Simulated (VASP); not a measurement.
A run of VASP 6.6.1 is set up as follows.

INCAR

```
ALGO = Normal ; EDIFF = 1E-6
ENCUT = 520 ; GGA = PE
GGA_COMPAT = False ; ISIF = 2
ISMEAR = 0 ; LASPH = True
LCHARG = True ; LELF = True
LREAL = False ; LVHAR = True
LWAVE = False ; NBANDS = 11
NELM = 120 ; NELMDL = -8
PREC = Accurate ; SIGMA = 0.01
```

KPOINTS

```
k-points
0
Gamma
  12 12 1
```

POSCAR

```
BN
1.0
    2.5040000000      0.0000000000      0.0000000000
   -1.2520000000      2.1685276111      0.0000000000
    0.0000000000      0.0000000000     10.0000000000
B N
1 1
Direct
    0.3333333333      0.6666666667      0.5000000000
    0.6666666667      0.3333333333      0.5000000000
```

Potentials or basis: VASP PAW PBE potentials, release 64 (B, N).

Run with:

```sh
$ cat potpaw_PBE.64/B/POTCAR potpaw_PBE.64/N/POTCAR > POTCAR
$ mpirun -np 1 vasp_std > vasp.out
```

(1) Predict the band gap on the k mesh.

## Answers

(1) 4.56 eV, indirect (least direct gap 4.69 eV).

The PBE single point behind this (2 atoms in its input) took 15 s (wall time) on one MPI rank of Intel Xeon 6975P-C. The host was shared with other jobs, which can slow a run.
